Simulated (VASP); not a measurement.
# Ag (I4/mmm) in VASP: notebook

The runs below take Ag through single point, with r2SCAN.

Program: VASP 6.6.1. These are calculated values, not measurements. Logs are shortened: lines on timing, memory, paths and dates and some standing lists are left out, and cuts for length are marked.

### 1 The cell of the first run

It takes space group I4/mmm (No. 139, tetragonal). Conventional cell: a = 2.658 Å, b = 2.658 Å, c = 4.250 Å, α = 90.00°, β = 90.00°, γ = 90.00°. Within 3.5 Å of Ag (site symmetry 4/mmm) lie 12 Ag at 2.66 to 2.84 Å.

### 2 Single point, r2SCAN (strain -0.080 along x and y, +0.040 along z)

POSCAR reads:

```
Ag
1.0
    0.0000000000      1.8796520000      2.1248240000
    1.8796520000      0.0000000000      2.1248240000
    1.8796520000      1.8796520000      0.0000000000
Ag
1
Direct
    0.0000000000      0.0000000000      0.0000000000
```

INCAR.step1 reads:

```
SYSTEM = Ag
PREC     = Accurate       ! precision mode
ENCUT    = 520            ! plane-wave cutoff, eV
ISMEAR   = 0              ! smearing method
SIGMA    = 0.15           ! smearing width, eV
LREAL    = .False.        ! projectors in reciprocal space
LASPH    = .True.         ! aspherical terms in the spheres
NELM     = 80             ! most SCF steps
NBANDS   = 12             ! bands
GGA      = PE             ! functional
ALGO     = Normal         ! electronic algorithm
EDIFF    = 1E-4           ! SCF threshold, eV
LWAVE    = .True.         ! write WAVECAR
LCHARG   = .False.        ! write CHGCAR
```

INCAR.step2 reads:

```
SYSTEM = Ag
PREC     = Accurate       ! precision mode
ENCUT    = 520            ! plane-wave cutoff, eV
EDIFF    = 1E-6           ! SCF threshold, eV
ISMEAR   = 0              ! smearing method
SIGMA    = 0.15           ! smearing width, eV
LREAL    = .False.        ! projectors in reciprocal space
LASPH    = .True.         ! aspherical terms in the spheres
NELM     = 80             ! most SCF steps
ALGO     = Normal         ! electronic algorithm
ISIF     = 2              ! what is computed and relaxed
LWAVE    = .False.        ! write WAVECAR
LCHARG   = .False.        ! write CHGCAR
METAGGA  = R2SCAN         ! meta-GGA
LMIXTAU  = .True.       
NBANDS   = 12             ! bands
ISTART   = 1
```

KPOINTS reads:

```
Automatic mesh
0
Gamma
  20 20 20
  0 0 0
```

Potentials or basis: VASP PAW PBE potentials, release 64 (Ag).

Run with:

```sh
$ cat potpaw_PBE.64/Ag/POTCAR > POTCAR
$ cp INCAR.step1 INCAR
$ mpirun -np 1 vasp_std > vasp.out
$ cp INCAR.step2 INCAR
$ mpirun -np 1 vasp_std > vasp.out
```

OUTCAR:

```text
SYSTEM = Ag
   PREC = Accurate
   ENCUT = 520
   EDIFF = 1E-6
   ISMEAR = 0
   LREAL = .False.
   LASPH = .True.
   NELM = 80
   ISIF = 2
   METAGGA = R2SCAN
   ISTART = 1

 ion  position               nearest neighbor table
   1  0.000  0.000  0.000-

  LATTYP: Found a body centered tetragonal cell.
 ALAT       =     2.6582293509
 C/A-ratio  =     1.5986762009

  Lattice vectors:

 A1 = (  -1.8796520000,   0.0000000000,   2.1248240000)
 A2 = (   1.8796520000,   0.0000000000,   2.1248240000)
 A3 = (   0.0000000000,   1.8796520000,  -2.1248240000)

Analysis of symmetry for initial positions (statically):
=====================================================================
 Subroutine PRICEL returns:
 Original cell was already a primitive cell.

 Routine SETGRP: Setting up the symmetry group for a
 body centered tetragonal supercell.

 Subroutine GETGRP returns: Found 16 space group operations
 (whereof 16 operations were pure point group operations)
 out of a pool of 16 trial point group operations.

The static configuration has the point symmetry D_4h.

Analysis of symmetry for dynamics (positions and initial velocities):
=====================================================================
 Subroutine PRICEL returns:
 Original cell was already a primitive cell.

 Routine SETGRP: Setting up the symmetry group for a
 body centered tetragonal supercell.

 Subroutine GETGRP returns: Found 16 space group operations
 (whereof 16 operations were pure point group operations)
 out of a pool of 16 trial point group operations.

The dynamic configuration has the point symmetry D_4h.

 Subroutine INISYM returns: Found 16 space group operations
 (whereof 16 operations are pure point group operations),
 and found     1 'primitive' translations

----------------------------------------------------------------------------------------

                                     Primitive cell

  volume of cell :      15.0144

  direct lattice vectors                    reciprocal lattice vectors
     0.000000000  1.879652000  2.124824000    -0.266006686  0.266006686  0.235313607
     1.879652000  0.000000000  2.124824000     0.266006686 -0.266006686  0.235313607
     1.879652000  1.879652000  0.000000000     0.266006686  0.266006686 -0.235313607

  length of vectors
     2.836894195  2.836894195  2.658229351     0.443724699  0.443724699  0.443724699

  position of ions in fractional coordinates (direct lattice)
     0.000000000  0.000000000  0.000000000

  ion indices of the primitive-cell ions
   primitive index   ion index
                 1           1

----------------------------------------------------------------------------------------

 KPOINTS: Automatic mesh

Automatic generation of k-mesh.
 Grid dimensions read from file:
 generate k-points for:   20   20   20

 Generating k-lattice:

  Cartesian coordinates                     Fractional coordinates (reciprocal lattice)
    -0.013300334  0.013300334  0.011765680     0.050000000  0.000000000  0.000000000
     0.013300334 -0.013300334  0.011765680     0.000000000  0.050000000  0.000000000
     0.013300334  0.013300334 -0.011765680    -0.000000000 -0.000000000  0.050000000

  Length of vectors
     0.022186235  0.022186235  0.022186235

  Shift w.r.t. Gamma in fractional coordinates (k-lattice)
     0.000000000  0.000000000  0.000000000

 Subroutine IBZKPT returns following result:
 ===========================================

 Found    641 irreducible k-points:

 Following reciprocal coordinates:
            Coordinates               Weight
  0.000000  0.000000  0.000000      1.000000
  0.050000  0.000000  0.000000      8.000000
  0.100000 -0.000000  0.000000      8.000000
  0.150000 -0.000000  0.000000      8.000000
  0.200000 -0.000000  0.000000      8.000000
  0.250000  0.000000  0.000000      8.000000
[... 16 lines left out ...]
 -0.400000  0.050000  0.000000      8.000000
 -0.350000  0.050000  0.000000      8.000000
 [... further k-points ...]
   k-points           NKPTS =    641   k-points in BZ     NKDIM =    641   number of bands    NBANDS=     12
   number of dos      NEDOS =    301   number of ions     NIONS =      1
   total plane-waves  NPLWV =  11520
   dimension x,y,z NGX =    24 NGY =   24 NGZ =   20
   dimension x,y,z NGXF=    48 NGYF=   48 NGZF=   40
   ions per type =               1
   NGX,Y,Z   is equivalent  to a cutoff of  14.06, 14.06, 12.51 a.u.
   NGXF,Y,Z  is equivalent  to a cutoff of  28.13, 28.13, 25.02 a.u.
 SYSTEM =  Ag
   PREC   = accura    normal or accurate (medium, high low for compatibility)
   ISTART =      1    job   : 0-new  1-cont  2-samecut
   ICHARG =      0    charge: 1-file 2-atom 10-const
   ISPIN  =      1    spin polarized calculation?
   LNONCOLLINEAR =      F non collinear calculations
   LSORBIT =      F    spin-orbit coupling
   LASPH  =      T    aspherical Exc in radial PAW
   ENCUT  =  520.0 eV  38.22 Ry    6.18 a.u.   5.27  5.27  4.94*2*pi/ulx,y,z
   NELM   =     80;   NELMIN=  2; NELMDL=  0     # of ELM steps
   EDIFF  = 0.1E-05   stopping-criterion for ELM
   LREAL  =      F    real-space projection
   EDIFFG = 0.1E-04   stopping-criterion for IOM
   NSW    =      0    number of steps for IOM
   IBRION =     -1    ionic relax: 0-MD 1-quasi-New 2-CG
   NFREE  =      0    steps in history (QN), initial steepest desc. (CG)
   ISIF   =      2    stress and relaxation
   ISYM   =      2    0-nonsym 1-usesym 2-fastsym
   POTIM  = 0.5000    time-step for ionic-motion
   TEBEG  =    0.0;   TEEND  =   0.0 temperature during run
   PSTRESS=    0.0 pullay stress
   NELECT =      11.0000    total number of electrons
   NUPDOWN=      -1.0000    fix difference up-down
   EMIN   =  10.00;   EMAX   =-10.00  energy-range for DOS
   EFERMI =   0.00;   METHOD = LEGACY
   ISMEAR =     0;   SIGMA  =   0.15  broadening in eV -4-tet -1-fermi 0-gaus
   EFERMI_NEDOS =   21; number of points for ismear=-14 and -15
   IALGO  =     38    algorithm
   IMIX   =      4    mixing-type and parameters
     AMIX     =   0.40;   BMIX     =  1.00
     AMIX_MAG =   1.60;   BMIX_MAG =  1.00
  volume/ion in A,a.u.               =      15.01       101.32
  Fermi-wavevector in a.u.,A,eV,Ry     =   1.475830  2.788915 29.634513  2.178075
  Thomas-Fermi vector in A             =   2.590432
   LORBIT       =      0    0 simple, 1 ext, 2 COOP (PROOUT), +10 PAW based schemes
   METAGGA = R2SCAN    functional components
   LHFCALC =     F    Hartree Fock is set to
   AEXX    =    0.0000 exact exchange contribution
   IVDW    =     0    specifies the selected vdW correction
   LEPSILON=     F    determine dielectric tensor
   LRPA    =     F    only Hartree local field effects (RPA)
 non-spin polarized calculation
 Gauss-broadening in eV      SIGMA  =   0.15
  energy-cutoff  :      520.00
  volume of cell :       15.01
 maximum number of plane-waves:       413
 NGX is ok and might be reduce to    24

 number of electron      11.0000000 magnetization

 Free energy of the ion-electron system (eV)
  ---------------------------------------------------
  ext. energy  EPLUGINS =         0.00000000
  ---------------------------------------------------
  free energy    TOTEN  =       -21.18680270 eV

  energy without entropy =      -21.18428961  energy(sigma->0) =      -21.18554616

 E-fermi :  10.4202     XC(G=0): -13.8797

 val. band max:       10.4063847427   @ k =  -0.4500   0.1000   0.0500
 cond. band min:      10.4274227582   @ k =  -0.2500   0.2500   0.0500
 fundamental gap:      0.0210380155
 Fermi energy:        10.4202358509

 k-point     1 :       0.0000    0.0000    0.0000
  band No.  band energies     occupation
      1       1.3394      2.00000
      2       4.0023      2.00000
      3       5.0444      2.00000
      4       5.0444      2.00000
      5       5.3745      2.00000
      6       6.4562      2.00000
      7      27.4877      0.00000
      8      30.1861      0.00000
      9      32.5865      0.00000
     10      32.5865      0.00000
     11      36.9724      0.00000
     12      38.6515      0.00000

 k-point     2 :       0.0500    0.0000    0.0000
  band No.  band energies     occupation
      1       1.4303      2.00000
      2       4.0253      2.00000
      3       5.0219      2.00000
      4       5.0700      2.00000
      5       5.3772      2.00000
      6       6.4337      2.00000
      7      27.5324      0.00000
      8      30.0774      0.00000
      9      32.0022      0.00000
     10      32.6512      0.00000
     11      37.1471      0.00000
     12      38.1329      0.00000

 k-point     3 :       0.1000   -0.0000    0.0000
  band No.  band energies     occupation
      1       1.6937      2.00000
      2       4.0886      2.00000
      3       4.9524      2.00000
      4       5.1413      2.00000
      5       5.4064      2.00000
      6       6.3728      2.00000
      7      27.5435      0.00000
      8      29.3855      0.00000
      9      31.4081      0.00000
     10      32.8265      0.00000
     11      35.8815      0.00000
     12      38.5041      0.00000
[... 286 lines left out ...]
 k-point    23 :      -0.4000    0.0500    0.0000
  band No.  band energies     occupation
      1       2.8047      2.00000
      2       4.2191      2.00000
      3       5.1277      2.00000
      4       6.6491      2.00000
      5       6.7330      2.00000
      6       8.9202      2.00000
      7      16.3870      0.00000
      8      25.5420      0.00000
      9      29.8950      0.00000
     10      32.5919      0.00000
     11      34.5116      0.00000
     12      37.4007      0.00000

 k-point    24 :      -0.3500    0.0500    0.0000
  band No.  band energies     occupation
      1       2.8885      2.00000
      2       4.2838      2.00000
      3       5.1964      2.00000
      4       6.3615      2.00000
      5       6.4840      2.00000
      6       7.8627      2.00000
      7      18.1444      0.00000
      8      25.9240      0.00000
      9      30.3098      0.00000
     10      33.3314      0.00000
     11      34.4155      0.00000
     12      37.2483      0.00000

 [... further k-points ...]

------------------------ aborting loop because EDIFF is reached ----------------------------------------

  FORCE on cell =-STRESS in cart. coord.  units (eV):
  Direction    XX          YY          ZZ          XY          YZ          ZX
  --------------------------------------------------------------------------------------
  -------------------------------------------------------------------------------------
  Total        2.5115547      2.5115547      1.5079646      0.0000000      0.0000000     -0.0000000
  in kB      268.0065170    268.0065170    160.9140130      0.0000000      0.0000000     -0.0000000
  external PRESSURE =     232.3090157 kB  Pullay stress =       0.0000000 kB

 VOLUME and BASIS-vectors are now :
 -----------------------------------------------------------------------------
  energy-cutoff  :      520.00
  volume of cell :       15.01
      direct lattice vectors                 reciprocal lattice vectors
     0.000000000  1.879652000  2.124824000    -0.266006686  0.266006686  0.235313607
     1.879652000  0.000000000  2.124824000     0.266006686 -0.266006686  0.235313607
     1.879652000  1.879652000  0.000000000     0.266006686  0.266006686 -0.235313607

 POSITION                                       TOTAL-FORCE (eV/Angst)
 -----------------------------------------------------------------------------------
      0.00000      0.00000      0.00000         0.000000      0.000000      0.000000
 -----------------------------------------------------------------------------------
    total drift:                                0.000000      0.000000     -0.000000

  FREE ENERGIE OF THE ION-ELECTRON SYSTEM (eV)
  ---------------------------------------------------
  free  energy   TOTEN  =       -21.1868027025 eV

  energy  without entropy=      -21.1842896147  energy(sigma->0) =      -21.18554616
```

Run time: 3.6 min. Hardware: 1 thread of Intel Xeon Platinum 8488C (Sapphire Rapids), shared host; peak memory 0.23 GiB.

Results:

```yaml
Free_energy: -21.1868 eV
Pressure: 23.2 GPa
Band_gap_on_the_k_mesh: zero (an odd number of electrons rules out a gap without spin polarisation)
```

Stress tensor (GPa, compression positive):
```
26.80  0.00  0.00
 0.00 26.80  0.00
 0.00  0.00 16.09
```

Levels at points of the mesh, in eV from the Fermi level:
```tsv
k point	band 2	band 3	band 4	band 5	band 6	band 7	band 8	band 9	band 10	band 11
(0.00, 0.00, 0.00)	-6.42	-5.38	-5.38	-5.05	-3.96	17.07	19.77	22.17	22.17	26.55
(0.50, 0.00, 0.00)	-6.24	-5.36	-3.61	-3.26	-0.76	4.51	15.22	19.54	21.55	23.63
(0.50, 0.50, 0.00)	-7.74	-3.40	-3.23	-3.23	0.05	5.83	13.44	13.44	20.82	21.13
(0.50, 0.00, 0.50)	-7.59	-3.59	-3.56	-2.73	2.39	9.14	10.92	11.29	18.58	19.09
```

Caveat: the cell differs from its parent crystal (strain -0.080 along x and y, +0.040 along z); the stress differs along the axes, from 16 to 27 GPa; the PAW data sets were made with another functional, which shifts forces and pressure a little.

(Continued in part 2 of 2.)

The gap in the log of VASP goes by the Fermi energy; the results here count the filled bands.